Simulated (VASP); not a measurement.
GaP: single point with PBE+D3(BJ)

GaP, a slab with vacuum:

```
Ga P
1.0
     3.88121    0.00000    0.00000
    -1.94060    3.36122    0.00000
     0.00000    0.00000   18.29361
Ga P
2 2
Cartesian
  0.0000 2.2408 4.8968
  0.0000 2.2408 8.9236
  1.9406 1.1204 4.5000
  1.9406 1.1204 8.5268
```

This cell differs from its parent crystal: layers slid over each other.

- Program: VASP 6.6.1
- Task: single point
- Functional: PBE
- Dispersion: D3(BJ)
- Potentials or basis: VASP PAW PBE potentials, release 64 (Ga_d, P)
- Cutoff: 400 eV
- k mesh: 9 × 9 × 1
- Occupations: gaussian, width 0.05 eV
- Spin: no spin polarisation
- Dipole correction: yes
- Further INCAR settings: ALGO = Normal; EDIFF = 1e-06; NBANDS = 26; NELMDL = -8

```yaml
Largest_force: 0.105 eV/Å
Band_gap_on_the_k_mesh: 0.76 eV (least direct gap 0.85 eV)
Dispersion_energy_per_atom: -0.178 eV
```

Forces on the atoms (eV/Å):
```
Ga   0.000  0.000 -0.033
Ga   0.000  0.000  0.089
P    0.000  0.000 -0.105
P    0.000  0.000  0.050
```

Levels at points of the mesh, in eV from the valence-band top:
```
           k point  band 14  band 15  band 16  band 17  band 18  band 19  band 20  band 21  band 22  band 23
(0.00, 0.00, 0.00)    -2.20    -1.41    -1.41    -0.62    -0.62     0.76     1.61     2.91     3.90     3.90
```

Wall time 110 s on 1 thread of AMD EPYC 7R43 64-Core Processor (Zen 3) (shared host), peak memory 0.25 GiB.

Caveat: the cell differs from its parent crystal (layers slid over each other).
